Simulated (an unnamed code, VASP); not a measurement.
# BaCaS2: VASP beside the unnamed code

```
CELL_PARAMETERS angstrom
2.13736 1.23401 7.04183
-2.13736 1.23401 7.04183
0.00000 -2.46801 7.04183
ATOMIC_POSITIONS crystal
Ca 0.00000 0.00000 0.00000
Ba 0.50000 0.50000 0.50000
S 0.25909 0.25909 0.25909
S 0.74091 0.74091 0.74091
```

Alike in both runs: task single point; functional PBE; k mesh 6 × 6 × 6; no spin polarisation.

|  | VASP | unnamed code |
| --- | --- | --- |
| version | VASP 6.6.1 | unnamed code |
| potentials or method | VASP PAW PBE potentials, release 64 (Ca_sv, Ba_sv, S) | plane waves, PAW |
| plane-wave cutoff (eV) | 520 | 420 |
| occupations | gaussian, width 0.01 eV | fixed |
| valence electrons in the cell | 32 | 32 |

|  | VASP | unnamed code | unnamed code less VASP |
| --- | --- | --- | --- |
| gap on the k mesh at the Fermi level (eV) | 2.05 | 2.12 | +0.070 |

Spin-orbit coupling is off throughout.

Cost of the runs:

|  | VASP | unnamed code |
| --- | --- | --- |
| wall time | not given | 15 s |
| run on | 1 core | 4 threads |
| processor | Intel Xeon Platinum 8559C (Emerald Rapids) | Intel Xeon 6975P-C (Granite Rapids) |
| launch command | `mpirun -np 1 vasp_std > vasp.out` | `dft run input.yaml --threads 4 --pin off --max-ram 3686MiB --backend cpu --events-out ev --progress --plain --runs-dir out` |

Each run was timed once on a shared host, so it is rough. A run may also have computed things that aren't shown. The unnamed code was a development build.
